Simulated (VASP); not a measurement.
# Si6O11 (a cell with a defect): single point with LDA

Si6O11 (a cell with a defect):

```
CELL_PARAMETERS angstrom
-2.43339 4.21475 0.00000
0.00000 0.00000 5.36515
7.30016 4.21475 0.00000
ATOMIC_POSITIONS crystal
Si 0.76765 0.33333 0.23235
Si 0.26765 0.33333 0.73235
Si 0.46469 0.66667 0.00000
Si 0.96469 0.66667 0.50000
Si 0.26765 0.00000 0.26765
Si 0.76765 0.00000 0.76765
O 0.07069 0.22132 0.20556
O 0.57069 0.22132 0.70556
O 0.77300 0.55466 0.36187
O 0.27300 0.55466 0.86187
O 0.65631 0.88799 0.93256
O 0.29397 0.80833 0.21801
O 0.77300 0.77868 0.63813
O 0.65631 0.44534 0.06744
O 0.15631 0.44534 0.56744
O 0.57069 0.11201 0.29444
O 0.07069 0.11201 0.79444
```

This cell differs from its parent crystal: atoms taken out, atom 12 moved 0.250 of the way to it and +0.250 Å across, host rigid.

```json
{
  "Program": "VASP 6.6.1",
  "Task": "single point",
  "Functional": "LDA",
  "Potentials or basis": "VASP PAW LDA potentials, release 64 (Si, O)",
  "Cutoff": "520 eV",
  "k mesh": "4 × 4 × 2",
  "Occupations": "gaussian, width 0.05 eV",
  "Spin": "no spin polarisation"
}
```

The largest force is 68.062 eV/Å.

Forces in eV/Å, atoms in the order of the input:
```
Si   -0.177  -1.058  -0.223
Si    0.912   1.384  -0.750
Si   -0.644   0.645  -0.970
Si    2.764  -1.446  -3.768
Si   21.222   6.486  61.970
Si    0.779   0.321   1.806
O     0.693   0.809  -0.765
O    -0.232  -0.216   0.002
O     0.272   1.207   1.630
O     1.145   0.485   1.120
O     1.620  -0.245  -0.520
O   -26.113  -7.951 -62.348
O    -1.940   0.016  -0.100
O     0.500  -0.312   0.591
O    -1.358  -0.953   1.426
O     0.891   0.995   1.039
O    -0.335  -0.166  -0.139
```

Levels at points of the mesh, in eV from the Fermi level:
| k point | band 40 | band 41 | band 42 | band 43 | band 44 | band 45 | band 46 | band 47 | band 48 | band 49 |
| --- | --- | --- | --- | --- | --- | --- | --- | --- | --- | --- |
| (0.00, 0.00, 0.00) | -1.28 | -1.02 | -0.85 | -0.59 | -0.25 | 0.22 | 4.03 | 5.15 | 6.43 | 6.99 |
| (0.50, 0.00, 0.00) | -1.33 | -1.12 | -0.97 | -0.56 | -0.36 | 0.47 | 4.16 | 5.22 | 6.55 | 7.49 |
| (0.00, 0.50, 0.00) | -1.23 | -0.98 | -0.88 | -0.66 | -0.22 | 0.53 | 4.17 | 4.76 | 6.97 | 7.21 |
| (0.50, 0.50, 0.00) | -1.21 | -1.18 | -0.93 | -0.89 | -0.74 | 0.54 | 4.15 | 5.05 | 6.86 | 7.61 |
| (0.00, 0.00, 0.50) | -1.31 | -1.03 | -0.82 | -0.59 | -0.25 | 0.40 | 3.80 | 5.24 | 6.43 | 7.40 |
| (0.50, 0.00, 0.50) | -1.26 | -1.15 | -0.95 | -0.56 | -0.38 | 0.41 | 4.28 | 5.15 | 6.59 | 7.45 |
| (0.00, 0.50, 0.50) | -1.13 | -0.99 | -0.89 | -0.72 | -0.22 | 0.57 | 4.11 | 4.83 | 6.96 | 7.11 |
| (0.50, 0.50, 0.50) | -1.30 | -1.10 | -0.89 | -0.85 | -0.64 | 0.45 | 4.16 | 5.13 | 6.85 | 7.56 |

It took 5.6 min on 1 thread of Intel(R) Xeon(R) Platinum 8375C CPU @ 2.90GHz (Ice Lake), on a shared host, peak memory 0.31 GiB.

Caveat: the cell carries a net charge on a neutralising background, which shifts energy and pressure; the cell differs from its parent crystal (atoms taken out, atom 12 moved 0.250 of the way to it and +0.250 Å across, host rigid); the cell is charged against a uniform background, so pressure and absolute levels hang on convention; atoms lie so close that the PAW spheres overlap strongly, which falsifies energies and pressures.
